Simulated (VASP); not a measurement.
# Ta (I4mm) in VASP: single point with PBEsol

Aim: the single point of Ta with PBEsol.

Program: VASP 6.6.1. These are calculated values, not measurements. Logs are shortened: lines on timing, memory, paths and dates and some standing lists are left out, and cuts for length are marked.

### Step 1. The cell of the first run

Symmetry: I4mm, No. 107, tetragonal system. Conventional cell: a = 6.605 Å, b = 6.605 Å, c = 6.605 Å, α = 90.00°, β = 90.00°, γ = 90.00°. Within 3.5 Å of Ta (site symmetry 4mm) lie 13 Ta at 2.65 to 3.33 Å. Ta (site symmetry m) has 14 Ta at 2.65 to 3.30 Å within 3.5 Å. Within 3.8 Å of Ta (site symmetry 2mm) lie 14 Ta at 2.86 to 3.33 Å. Ta (site symmetry 4mm) has 14 Ta at 2.86 to 3.70 Å within 3.8 Å.

### Step 2. Single point, PBEsol (atom 1 (Ta) moved +0.394 Å along Cartesian [0 0 1])

INCAR reads:

```
  ALGO = Fast
  EDIFF = 1E-7
  ENCUT = 520
  GGA = PS
  ISIF = 2
  ISMEAR = 0
  LASPH = T
  LCHARG = T
  LELF = T
  LREAL = F
  LVHAR = T
  LWAVE = F
  NBANDS = 54
  NELM = 100
  PREC = Accurate
  SIGMA = 0.15
```

KPOINTS reads:

```
k-points
0
Gamma
  10 10 10
```

POSCAR reads:

```
Ta
1.0
   -3.3025600000     -3.3025600000      3.3025600000
   -3.3025600000      3.3025600000     -3.3025600000
    3.3025600000     -3.3025600000     -3.3025600000
Ta
8
Direct
    0.5000000000      0.4403795843      0.4403795843
    0.0000000000      0.5000000000      0.5000000000
    0.5000000000      0.0000000000      0.5000000000
    0.0000000000      0.0000000000      0.5000000000
    0.5000000000      0.5000000000      0.0000000000
    0.0000000000      0.5000000000      0.0000000000
    0.5000000000      0.0000000000      0.0000000000
    0.0000000000      0.0000000000      0.0000000000
```

Potentials or basis: VASP PAW PBE potentials, release 64 (Ta_pv).

Launch:

```sh
$ cat potpaw_PBE.64/Ta_pv/POTCAR > POTCAR
$ mpirun -np 1 vasp_std > vasp.out
```

OUTCAR:

```text
EDIFF = 1E-7
   ENCUT = 520
   GGA = PS
   ISIF = 2
   ISMEAR = 0
   LASPH = T
   LREAL = F
   NELM = 100
   PREC = Accurate

 ion  position               nearest neighbor table
   1  0.500  0.440  0.440-   2 2.65   3 2.65   5 2.65   8 2.65   7 2.91   5 3.10   8 3.10   2 3.10
                             3 3.10   4 3.33   4 3.33   6 3.33   6 3.33
   2  0.000  0.500  0.500-   1 2.65   6 2.86   7 2.86   6 2.86   4 2.86   4 2.86   7 2.86   1 3.10
                             5 3.30   8 3.30   8 3.30   5 3.30   3 3.30   3 3.30
   3  0.500  0.000  0.500-   1 2.65   4 2.86   6 2.86   7 2.86   7 2.86   4 2.86   6 2.86   1 3.10
                             5 3.30   5 3.30   8 3.30   8 3.30   2 3.30   2 3.30
   4  0.000  0.000  0.500-   2 2.86   3 2.86   5 2.86   8 2.86   8 2.86   2 2.86   3 2.86   5 2.86
                             6 3.30   7 3.30   7 3.30   6 3.30   1 3.33   1 3.33
   5  0.500  0.500  0.000-   1 2.65   4 2.86   6 2.86   7 2.86   7 2.86   6 2.86   4 2.86   1 3.10
                             2 3.30   3 3.30   8 3.30   2 3.30   8 3.30   3 3.30
   6  0.000  0.500  0.000-   2 2.86   3 2.86   5 2.86   8 2.86   2 2.86   8 2.86   5 2.86   3 2.86
                             4 3.30   7 3.30   7 3.30   4 3.30   1 3.33   1 3.33
   7  0.500  0.000  0.000-   2 2.86   3 2.86   5 2.86   8 2.86   3 2.86   5 2.86   8 2.86   2 2.86
                             1 2.91   6 3.30   4 3.30   6 3.30   4 3.30
   8  0.000  0.000  0.000-   1 2.65   4 2.86   6 2.86   7 2.86   4 2.86   6 2.86   7 2.86   1 3.10
                             3 3.30   2 3.30   2 3.30   3 3.30   5 3.30   5 3.30

  LATTYP: Found a body centered cubic cell.
 ALAT       =     6.6051200000

  Lattice vectors:

 A1 = (  -3.3025600000,  -3.3025600000,   3.3025600000)
 A2 = (  -3.3025600000,   3.3025600000,  -3.3025600000)
 A3 = (   3.3025600000,  -3.3025600000,  -3.3025600000)

Analysis of symmetry for initial positions (statically):
=====================================================================
 Subroutine PRICEL returns:
 Original cell was already a primitive cell.

 Routine SETGRP: Setting up the symmetry group for a
 body centered cubic supercell.

 Subroutine GETGRP returns: Found  8 space group operations
 (whereof  2 operations were pure point group operations)
 out of a pool of 48 trial point group operations.

The static configuration has the point symmetry C_1h.
 The point group associated with its full space group is C_4v.

Analysis of symmetry for dynamics (positions and initial velocities):
=====================================================================
 Subroutine PRICEL returns:
 Original cell was already a primitive cell.

 Routine SETGRP: Setting up the symmetry group for a
 body centered cubic supercell.

 Subroutine GETGRP returns: Found  8 space group operations
 (whereof  2 operations were pure point group operations)
 out of a pool of 48 trial point group operations.

The dynamic configuration has the point symmetry C_1h.
 The point group associated with its full space group is C_4v.

 Subroutine INISYM returns: Found  8 space group operations
 (whereof  2 operations are pure point group operations),
 and found     1 'primitive' translations

----------------------------------------------------------------------------------------

                                     Primitive cell

  volume of cell :     144.0828

  direct lattice vectors                    reciprocal lattice vectors
    -3.302560000 -3.302560000  3.302560000    -0.151397704 -0.151397704  0.000000000
    -3.302560000  3.302560000 -3.302560000    -0.151397704  0.000000000 -0.151397704
     3.302560000 -3.302560000 -3.302560000     0.000000000 -0.151397704 -0.151397704

  length of vectors
     5.720201715  5.720201715  5.720201715     0.214108686  0.214108686  0.214108686

  position of ions in fractional coordinates (direct lattice)
     0.500000000  0.440379584  0.440379584
     0.000000000  0.500000000  0.500000000
     0.500000000  0.000000000  0.500000000
     0.000000000  0.000000000  0.500000000
     0.500000000  0.500000000  0.000000000
     0.000000000  0.500000000  0.000000000
     0.500000000  0.000000000  0.000000000
     0.000000000  0.000000000  0.000000000

  ion indices of the primitive-cell ions
   primitive index   ion index
                 1           1
                 2           2
                 3           3
                 4           4
                 5           5
                 6           6
                 7           7
                 8           8

----------------------------------------------------------------------------------------

 KPOINTS: k-points

Automatic generation of k-mesh.
 Grid dimensions read from file:
 generate k-points for:   10   10   10

 Generating k-lattice:

  Cartesian coordinates                     Fractional coordinates (reciprocal lattice)
    -0.015139770 -0.015139770  0.000000000     0.100000000  0.000000000  0.000000000
    -0.015139770  0.000000000 -0.015139770     0.000000000  0.100000000  0.000000000
     0.000000000 -0.015139770 -0.015139770     0.000000000  0.000000000  0.100000000

  Length of vectors
     0.021410869  0.021410869  0.021410869

  Shift w.r.t. Gamma in fractional coordinates (k-lattice)
     0.000000000  0.000000000  0.000000000

 Subroutine IBZKPT returns following result:
 ===========================================

 Found    102 irreducible k-points:

 Following reciprocal coordinates:
            Coordinates               Weight
  0.000000  0.000000  0.000000      1.000000
  0.100000  0.000000  0.000000      4.000000
  0.000000  0.100000  0.000000      8.000000
  0.200000  0.000000  0.000000      4.000000
  0.000000  0.200000  0.000000      8.000000
  0.300000  0.000000  0.000000      4.000000
[... 16 lines left out ...]
  0.200000  0.200000  0.000000     16.000000
  0.000000  0.200000  0.200000      8.000000
 [... further k-points ...]
   k-points           NKPTS =    102   k-points in BZ     NKDIM =    102   number of bands    NBANDS=     54
   number of dos      NEDOS =    301   number of ions     NIONS =      8
   total plane-waves  NPLWV = 110592
   dimension x,y,z NGX =    48 NGY =   48 NGZ =   48
   dimension x,y,z NGXF=    96 NGYF=   96 NGZF=   96
   ions per type =               8
   NGX,Y,Z   is equivalent  to a cutoff of  13.95, 13.95, 13.95 a.u.
   NGXF,Y,Z  is equivalent  to a cutoff of  27.90, 27.90, 27.90 a.u.
 SYSTEM =  unknown system
   PREC   = accura    normal or accurate (medium, high low for compatibility)
   ISTART =      0    job   : 0-new  1-cont  2-samecut
   ICHARG =      2    charge: 1-file 2-atom 10-const
   ISPIN  =      1    spin polarized calculation?
   LNONCOLLINEAR =      F non collinear calculations
   LSORBIT =      F    spin-orbit coupling
   LASPH  =      T    aspherical Exc in radial PAW
   ENCUT  =  520.0 eV  38.22 Ry    6.18 a.u.  10.64 10.64 10.64*2*pi/ulx,y,z
   NELM   =    100;   NELMIN=  2; NELMDL= -5     # of ELM steps
   EDIFF  = 0.1E-06   stopping-criterion for ELM
   LREAL  =      F    real-space projection
   EDIFFG = 0.1E-05   stopping-criterion for IOM
   NSW    =      0    number of steps for IOM
   IBRION =     -1    ionic relax: 0-MD 1-quasi-New 2-CG
   NFREE  =      0    steps in history (QN), initial steepest desc. (CG)
   ISIF   =      2    stress and relaxation
   ISYM   =      2    0-nonsym 1-usesym 2-fastsym
   POTIM  = 0.5000    time-step for ionic-motion
   TEBEG  =    0.0;   TEEND  =   0.0 temperature during run
   PSTRESS=    0.0 pullay stress
   NELECT =      88.0000    total number of electrons
   NUPDOWN=      -1.0000    fix difference up-down
   EMIN   =  10.00;   EMAX   =-10.00  energy-range for DOS
   EFERMI =   0.00;   METHOD = LEGACY
   ISMEAR =     0;   SIGMA  =   0.15  broadening in eV -4-tet -1-fermi 0-gaus
   EFERMI_NEDOS =   21; number of points for ismear=-14 and -15
   IALGO  =     68    algorithm
   IMIX   =      4    mixing-type and parameters
     AMIX     =   0.40;   BMIX     =  1.00
     AMIX_MAG =   1.60;   BMIX_MAG =  1.00
  volume/ion in A,a.u.               =      18.01       121.54
  Fermi-wavevector in a.u.,A,eV,Ry     =   1.388988  2.624806 26.249534  1.929286
  Thomas-Fermi vector in A             =   2.513061
   LORBIT       =      0    0 simple, 1 ext, 2 COOP (PROOUT), +10 PAW based schemes
   GGA     = PS    functional components
   LHFCALC =     F    Hartree Fock is set to
   AEXX    =    0.0000 exact exchange contribution
   IVDW    =     0    specifies the selected vdW correction
   LEPSILON=     F    determine dielectric tensor
   LRPA    =     F    only Hartree local field effects (RPA)
 non-spin polarized calculation
 RMM-DIIS sequential band-by-band and
 Gauss-broadening in eV      SIGMA  =   0.15
  energy-cutoff  :      520.00
  volume of cell :      144.08
 maximum number of plane-waves:      3925
 NGX is ok and might be reduce to    48

 number of electron      88.0000014 magnetization

 Free energy of the ion-electron system (eV)
  ---------------------------------------------------
  ext. energy  EPLUGINS =         0.00000000
  ---------------------------------------------------
  free energy    TOTEN  =       -99.68252262 eV

  energy without entropy =      -99.57607169  energy(sigma->0) =      -99.62929716

 E-fermi :   5.3855     XC(G=0): -12.7129

 val. band max:        5.3847320476   @ k =  -0.4000   0.5000   0.3000
 cond. band min:       5.3861703955   @ k =   0.1000   0.1000   0.1000
 fundamental gap:      0.0014383479
 Fermi energy:         5.3854578566

 k-point     1 :       0.0000    0.0000    0.0000
  band No.  band energies     occupation
      1     -29.0221      2.00000
      2     -28.9802      2.00000
      3     -28.9802      2.00000
      4     -28.8720      2.00000
      5     -28.8720      2.00000
      6     -28.8373      2.00000
[... 46 lines left out ...]
     53       9.2911      0.00000
     54       9.3816      0.00000

 k-point     2 :       0.1000    0.0000    0.0000
  band No.  band energies     occupation
      1     -29.0108      2.00000
      2     -28.9715      2.00000
      3     -28.9561      2.00000
      4     -28.8585      2.00000
      5     -28.8530      2.00000
      6     -28.8212      2.00000
[... 46 lines left out ...]
     53       9.2402      0.00000
     54       9.3079      0.00000

 k-point     3 :       0.0000    0.1000    0.0000
  band No.  band energies     occupation
      1     -29.0096      2.00000
      2     -28.9662      2.00000
      3     -28.9653      2.00000
      4     -28.8562      2.00000
      5     -28.8553      2.00000
      6     -28.8197      2.00000
[... 46 lines left out ...]
     53       9.2236      0.00000
     54       9.3299      0.00000
[... 1084 lines left out ...]
 k-point    23 :       0.2000    0.2000    0.0000
  band No.  band energies     occupation
      1     -28.8979      2.00000
      2     -28.8746      2.00000
      3     -28.7970      2.00000
      4     -28.7342      2.00000
      5     -28.6910      2.00000
      6     -28.6386      2.00000
[... 46 lines left out ...]
     53       8.7253      0.00000
     54       8.9204      0.00000

 k-point    24 :       0.0000    0.2000    0.2000
  band No.  band energies     occupation
      1     -28.8970      2.00000
      2     -28.8641      2.00000
      3     -28.8375      2.00000
      4     -28.7364      2.00000
      5     -28.6802      2.00000
      6     -28.6273      2.00000
[... 46 lines left out ...]
     53       8.4991      0.00000
     54       9.0326      0.00000

 [... further k-points ...]

------------------------ aborting loop because EDIFF is reached ----------------------------------------

  FORCE on cell =-STRESS in cart. coord.  units (eV):
  Direction    XX          YY          ZZ          XY          YZ          ZX
  --------------------------------------------------------------------------------------
  -------------------------------------------------------------------------------------
  Total       -0.4822288     -0.4822288     -1.4879054     -0.0000000     -0.0000000      0.0000000
  in kB       -5.3623060     -5.3623060    -16.5452659     -0.0000000     -0.0000000      0.0000000
  external PRESSURE =      -9.0899593 kB  Pullay stress =       0.0000000 kB

 VOLUME and BASIS-vectors are now :
 -----------------------------------------------------------------------------
  energy-cutoff  :      520.00
  volume of cell :      144.08
      direct lattice vectors                 reciprocal lattice vectors
    -3.302560000 -3.302560000  3.302560000    -0.151397704 -0.151397704  0.000000000
    -3.302560000  3.302560000 -3.302560000    -0.151397704  0.000000000 -0.151397704
     3.302560000 -3.302560000 -3.302560000     0.000000000 -0.151397704 -0.151397704

 POSITION                                       TOTAL-FORCE (eV/Angst)
 -----------------------------------------------------------------------------------
     -1.65128     -1.65128     -1.25748         0.000000      0.000000     -3.762929
      0.00000      0.00000     -3.30256        -0.457509     -0.457509      0.712820
      0.00000     -3.30256      0.00000         0.457509     -0.457509      0.712820
      1.65128     -1.65128     -1.65128         0.000000      0.000000      0.474372
     -3.30256      0.00000      0.00000        -0.457509      0.457509      0.712820
     -1.65128      1.65128     -1.65128        -0.000000      0.000000      0.474372
     -1.65128     -1.65128      1.65128         0.000000      0.000000     -0.037098
      0.00000      0.00000      0.00000         0.457509      0.457509      0.712820
 -----------------------------------------------------------------------------------
    total drift:                               -0.000000     -0.000000      0.000062

  FREE ENERGIE OF THE ION-ELECTRON SYSTEM (eV)
  ---------------------------------------------------
  free  energy   TOTEN  =       -99.6825226207 eV

  energy  without entropy=      -99.5760716893  energy(sigma->0) =      -99.62929716
```

Run time: 13 min. Hardware: 1 thread of Intel Xeon 6975P-C (Granite Rapids), shared host; peak memory 0.69 GiB.

What came out:

```
Free energy            : -99.6825 eV
Pressure               : -0.9 GPa
Largest force          : 3.763 eV/Å
Band gap on the k mesh : zero (bands 44 and 45 overlap by 2.46 eV)
```

Forces in eV/Å, atoms in the order of the input:
```
Ta   0.000  0.000 -3.763
Ta  -0.458 -0.458  0.713
Ta   0.458 -0.458  0.713
Ta   0.000  0.000  0.474
Ta  -0.458  0.458  0.713
Ta   0.000  0.000  0.474
Ta   0.000  0.000 -0.037
Ta   0.458  0.458  0.713
```

Stress tensor (GPa, compression positive):
```
-0.54  0.00  0.00
 0.00 -0.54  0.00
 0.00  0.00 -1.65
```

Caveat: the cell differs from its parent crystal (atom 1 (Ta) moved +0.394 Å along Cartesian [0 0 1]); the PAW data sets were made with another functional, which shifts forces and pressure a little; spin-orbit coupling is left out, which moves the levels of the heavy elements.
